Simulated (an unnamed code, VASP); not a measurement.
# Two plane-wave programs on Sc

```
CELL_PARAMETERS angstrom
5.59463 0.00000 0.00000
-2.79732 4.84509 0.00000
0.00000 0.00000 5.13033
ATOMIC_POSITIONS crystal
Sc 0.00000 0.50000 0.43441
Sc 0.50000 0.00000 0.43441
Sc 0.50000 0.50000 0.43441
Sc 0.33333 0.66667 0.66667
Sc 0.66667 0.33333 0.66667
```

Alike in both runs: task relaxation of cell and atoms; functional PBE; k mesh 6 × 6 × 4; occupations gaussian, width 0.1 eV; no spin polarisation.

|  | VASP | unnamed code |
| --- | --- | --- |
| version | VASP 6.6.1 | unnamed code |
| potentials or method | VASP PAW PBE potentials, release 64 (Sc_sv), cutoff 600 eV | scalar-relativistic, plane waves, PAW |
| valence electrons in the cell | 55 | 55 |

```csv
,VASP,unnamed code,unnamed code less VASP
"gap on the k mesh at the Fermi level, each at its own relaxed structure (eV)",none,none,-
relaxed volume (Å³/atom),34.53,34.55,+0.023
relaxed cell length with the largest relative difference (Å),5.447,5.441,-0.0056
```

A gap of «none» marks a metal or a gap that the smearing closes.

Noted on VASP's run: the volume moved by over 15 %.
